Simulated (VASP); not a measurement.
# Ge6BiP3 (Fm-3m) in VASP: further runs

Runs on Ge6BiP3. Level: PBE. Tasks: single point.

Everything below comes from runs of VASP 6.6.1. Logs are shortened: lines on timing, memory, paths and dates and some standing lists are left out, and cuts for length are marked.

## 1. The cell of the first run

It takes space group Fm-3m (No. 225, cubic). Conventional cell: a = 8.890 Å, b = 8.890 Å, c = 8.890 Å, α = 90.00°, β = 90.00°, γ = 90.00°. Ge (site symmetry 4mm) has 1 Bi at 1.80 Å within 2.4 Å. Bi (site symmetry m-3m) has 6 Ge at 1.80 Å within 2.4 Å. P (site symmetry -43m) has 12 Ge at 3.17 Å and 4 Bi at 3.85 Å and 4 P at 3.85 Å within 4.2 Å. Within 3.5 Å of P (site symmetry m-3m) lie 6 Ge at 2.64 Å.

The cell was generated, and may not be a known phase.

## 2. Single point, PBE

File INCAR:

```
PREC = Accurate
ENCUT = 520
EDIFF = 1E-6
ISMEAR = 0
SIGMA = 0.1
LREAL = F
LASPH = T
NELM = 60
ALGO = Normal
ISIF = 2
LWAVE = F
LCHARG = F
GGA = PE
NBANDS = 68
```

File KPOINTS:

```
Automatic mesh
0
Gamma
  4 4 4
```

File POSCAR:

```
Ge6BiP3
1.0
    0.0000000000      4.4448272800      4.4448272800
    4.4448272800      0.0000000000      4.4448272800
    4.4448272800      4.4448272800      0.0000000000
Ge Bi P
6 1 3
Direct
    0.7970743300      0.2029256700      0.2029256700
    0.2029256700      0.2029256700      0.7970743300
    0.2029256700      0.7970743300      0.7970743300
    0.2029256700      0.7970743300      0.2029256700
    0.7970743300      0.2029256700      0.7970743300
    0.7970743300      0.7970743300      0.2029256700
    0.0000000000      0.0000000000      0.0000000000
    0.7500000000      0.7500000000      0.7500000000
    0.2500000000      0.2500000000      0.2500000000
    0.5000000000      0.5000000000      0.5000000000
```

Potentials or basis: VASP PAW PBE potentials, release 64 (Ge_d, Bi_d, P).

Run with:

```console
cat potpaw_PBE.64/Ge_d/POTCAR potpaw_PBE.64/Bi_d/POTCAR potpaw_PBE.64/P/POTCAR > POTCAR
mpirun -np 1 vasp_std > vasp.out
```

OUTCAR:

```text
PREC = Accurate
   ENCUT = 520
   EDIFF = 1E-6
   ISMEAR = 0
   LREAL = F
   LASPH = T
   NELM = 60
   ISIF = 2
   GGA = PE

 ion  position               nearest neighbor table
   1  0.797  0.203  0.203-   7 1.80   4 2.55   5 2.55   6 2.55   2 2.55  10 2.64
   2  0.203  0.203  0.797-   7 1.80   3 2.55   4 2.55   5 2.55   1 2.55  10 2.64
   3  0.203  0.797  0.797-   7 1.80   4 2.55   5 2.55   6 2.55   2 2.55  10 2.64
   4  0.203  0.797  0.203-   7 1.80   2 2.55   3 2.55   6 2.55   1 2.55  10 2.64
   5  0.797  0.203  0.797-   7 1.80   2 2.55   3 2.55   6 2.55   1 2.55  10 2.64
   6  0.797  0.797  0.203-   7 1.80   3 2.55   4 2.55   5 2.55   1 2.55  10 2.64
   7  0.000  0.000  0.000-   1 1.80   2 1.80   3 1.80   4 1.80   5 1.80   6 1.80
   8  0.750  0.750  0.750-
   9  0.250  0.250  0.250-
  10  0.500  0.500  0.500-   1 2.64   2 2.64   3 2.64   4 2.64   5 2.64   6 2.64

  LATTYP: Found a face centered cubic cell.
 ALAT       =     8.8896545600

  Lattice vectors:

 A1 = (   0.0000000000,   4.4448272800,   4.4448272800)
 A2 = (   4.4448272800,   0.0000000000,   4.4448272800)
 A3 = (   4.4448272800,   4.4448272800,   0.0000000000)

Analysis of symmetry for initial positions (statically):
=====================================================================
 Subroutine PRICEL returns:
 Original cell was already a primitive cell.

 Routine SETGRP: Setting up the symmetry group for a
 face centered cubic supercell.

 Subroutine GETGRP returns: Found 48 space group operations
 (whereof 48 operations were pure point group operations)
 out of a pool of 48 trial point group operations.

The static configuration has the point symmetry O_h .

Analysis of symmetry for dynamics (positions and initial velocities):
=====================================================================
 Subroutine PRICEL returns:
 Original cell was already a primitive cell.

 Routine SETGRP: Setting up the symmetry group for a
 face centered cubic supercell.

 Subroutine GETGRP returns: Found 48 space group operations
 (whereof 48 operations were pure point group operations)
 out of a pool of 48 trial point group operations.

The dynamic configuration has the point symmetry O_h .

 Subroutine INISYM returns: Found 48 space group operations
 (whereof 48 operations are pure point group operations),
 and found     1 'primitive' translations

[... 101 lines left out ...]
   POTIM  = 0.5000    time-step for ionic-motion
   TEBEG  =    0.0;   TEEND  =   0.0 temperature during run
   PSTRESS=    0.0 pullay stress
   NELECT =     114.0000    total number of electrons
   NUPDOWN=      -1.0000    fix difference up-down
   EMIN   =  10.00;   EMAX   =-10.00  energy-range for DOS
   EFERMI =   0.00;   METHOD = LEGACY
   ISMEAR =     0;   SIGMA  =   0.10  broadening in eV -4-tet -1-fermi 0-gaus
   EFERMI_NEDOS =   21; number of points for ismear=-14 and -15
   IALGO  =     38    algorithm
   IMIX   =      4    mixing-type and parameters
     AMIX     =   0.40;   BMIX     =  1.00
     AMIX_MAG =   1.60;   BMIX_MAG =  1.00
  volume/ion in A,a.u.               =      17.56       118.52
  Fermi-wavevector in a.u.,A,eV,Ry     =   1.417462  2.678616 27.336822  2.009200
  Thomas-Fermi vector in A             =   2.538690
   LORBIT       =      0    0 simple, 1 ext, 2 COOP (PROOUT), +10 PAW based schemes
   GGA     = PE    functional components
   LHFCALC =     F    Hartree Fock is set to
   AEXX    =    0.0000 exact exchange contribution
   IVDW    =     0    specifies the selected vdW correction
   LEPSILON=     F    determine dielectric tensor
   LRPA    =     F    only Hartree local field effects (RPA)
 non-spin polarized calculation
 Gauss-broadening in eV      SIGMA  =   0.10
  energy-cutoff  :      520.00
  volume of cell :      175.63
 maximum number of plane-waves:      4766
 NGX is ok and might be reduce to    48

 number of electron     114.0000052 magnetization

 Free energy of the ion-electron system (eV)
  ---------------------------------------------------
  ext. energy  EPLUGINS =         0.00000000
  ---------------------------------------------------
  free energy    TOTEN  =        33.19817038 eV

  energy without entropy =       33.23845299  energy(sigma->0) =       33.21831169

 E-fermi :   8.2362     XC(G=0): -11.1616

 val. band max:        8.2240872697   @ k =  -0.2500   0.5000   0.2500
 cond. band min:       8.3176627603   @ k =  -0.2500   0.5000   0.2500
 fundamental gap:      0.0935754905
 Fermi energy:         8.2361670041

 k-point     1 :       0.0000    0.0000    0.0000
  band No.  band energies     occupation
      1     -25.6307      2.00000
      2     -25.6307      2.00000
      3     -23.6749      2.00000
      4     -23.6749      2.00000
      5     -23.6749      2.00000
      6     -20.4201      2.00000
[... 557 lines left out ...]
     67      11.5522      0.00000
     68      13.5591      0.00000

------------------------ aborting loop because EDIFF is reached ----------------------------------------

  FORCE on cell =-STRESS in cart. coord.  units (eV):
  Direction    XX          YY          ZZ          XY          YZ          ZX
  --------------------------------------------------------------------------------------
  -------------------------------------------------------------------------------------
  Total      157.2776008    157.2776008    157.2776008      0.0000000      0.0000000      0.0000000
  in kB     1434.7716732   1434.7716732   1434.7716732      0.0000000      0.0000000      0.0000000
  external PRESSURE =    1434.7716732 kB  Pullay stress =       0.0000000 kB

 VOLUME and BASIS-vectors are now :
 -----------------------------------------------------------------------------
  energy-cutoff  :      520.00
  volume of cell :      175.63
      direct lattice vectors                 reciprocal lattice vectors
     0.000000000  4.444827280  4.444827280    -0.112490310  0.112490310  0.112490310
     4.444827280  0.000000000  4.444827280     0.112490310 -0.112490310  0.112490310
     4.444827280  4.444827280  0.000000000     0.112490310  0.112490310 -0.112490310

 POSITION                                       TOTAL-FORCE (eV/Angst)
 -----------------------------------------------------------------------------------
      1.80394      4.44483      4.44483        46.125408     -0.000000      0.000000
      4.44483      4.44483      1.80394        -0.000000     -0.000000     46.125408
      7.08572      4.44483      4.44483       -46.125408     -0.000000      0.000000
      4.44483      1.80394      4.44483        -0.000000     46.125408      0.000000
      4.44483      7.08572      4.44483        -0.000000    -46.125408      0.000000
      4.44483      4.44483      7.08572        -0.000000     -0.000000    -46.125408
      0.00000      0.00000      0.00000        -0.000000     -0.000000      0.000000
      6.66724      6.66724      6.66724        -0.000000      0.000000      0.000000
      2.22241      2.22241      2.22241        -0.000000      0.000000     -0.000000
      4.44483      4.44483      4.44483        -0.000000     -0.000000      0.000000
 -----------------------------------------------------------------------------------
    total drift:                               -0.000000     -0.000000      0.000000

  FREE ENERGIE OF THE ION-ELECTRON SYSTEM (eV)
  ---------------------------------------------------
  free  energy   TOTEN  =        33.1981703846 eV

  energy  without entropy=       33.2384529887  energy(sigma->0) =       33.21831169
```

OSZICAR:

```text
N       E                     dE             d eps       ncg     rms          rms(c)
DAV:   1     0.173187957773E+04    0.17319E+04   -0.49796E+04  1316   0.436E+03
DAV:   2     0.384232766922E+03   -0.13476E+04   -0.13045E+04  1088   0.113E+03
DAV:   3     0.671448003436E+02   -0.31709E+03   -0.30549E+03  1144   0.298E+02
DAV:   4     0.318762436131E+02   -0.35269E+02   -0.33683E+02  1288   0.108E+02
DAV:   5     0.300232727935E+02   -0.18530E+01   -0.18167E+01  1304   0.235E+01    0.146E+01
DAV:   6     0.321346434173E+02    0.21114E+01   -0.23309E+00  1744   0.109E+01    0.821E+00
DAV:   7     0.329880432290E+02    0.85340E+00   -0.79463E-01  1700   0.654E+00    0.304E+00
DAV:   8     0.331931262835E+02    0.20508E+00   -0.20375E-01  1640   0.343E+00    0.491E-01
DAV:   9     0.331981210232E+02    0.49947E-02   -0.31464E-02  1516   0.138E+00    0.291E-01
DAV:  10     0.331981924124E+02    0.71389E-04   -0.12805E-02  1552   0.561E-01    0.117E-01
DAV:  11     0.331981871975E+02   -0.52148E-05   -0.16466E-03  1340   0.308E-01    0.534E-02
DAV:  12     0.331981754153E+02   -0.11782E-04   -0.12830E-04  1464   0.745E-02    0.110E-02
DAV:  13     0.331981683540E+02   -0.70613E-05   -0.20044E-05  1364   0.583E-02    0.327E-03
DAV:  14     0.331981695358E+02    0.11818E-05   -0.25226E-06   944   0.107E-02    0.163E-03
DAV:  15     0.331981703846E+02    0.84880E-06   -0.21971E-07   676   0.482E-03
   1 F= 0.33198170E+02 E0= 0.33218312E+02  d E =-.402826E-01
```

stdout:

```text
POSCAR found type information on POSCAR GeBiP
 POSCAR found :  3 types and      10 ions
 scaLAPACK will be used
 LDA part: xc-table for (Slater+PW92), standard interpolation
 POSCAR, INCAR and KPOINTS ok, starting setup
 FFT: planning ... GRIDC
 FFT: planning ... GRID_SOFT
 FFT: planning ... GRID
 WAVECAR not read
 entering main loop
```

It took 1.9 min on 1 thread of Intel Xeon 6975P-C (Granite Rapids), shared host; peak memory 0.34 GiB.

Results:

```yaml
Free_energy: 33.1982 eV
Pressure: 143.5 GPa
Largest_force: 46.125 eV/Å
Band_gap_on_the_k_mesh: zero (bands 57 and 58 overlap by 0.94 eV)
```

Forces in eV/Å, atoms in the order of the input:
```
Ge   46.125   0.000   0.000
Ge    0.000   0.000  46.125
Ge  -46.125   0.000   0.000
Ge    0.000  46.125   0.000
Ge    0.000 -46.125   0.000
Ge    0.000   0.000 -46.125
Bi    0.000   0.000   0.000
P     0.000   0.000   0.000
P     0.000   0.000   0.000
P     0.000   0.000   0.000
```

Caveat: atoms lie so close that the PAW spheres overlap strongly, which falsifies energies and pressures; the cell stands under pressure; spin-orbit coupling is left out, which moves the levels of the heavy elements; forces of over 1 eV/Å act on the atoms, so gaps and moduli don't describe the material at rest.

(Part 1 of 2 ends here.)

The gap in the log of VASP goes by the Fermi energy; the results here count the filled bands.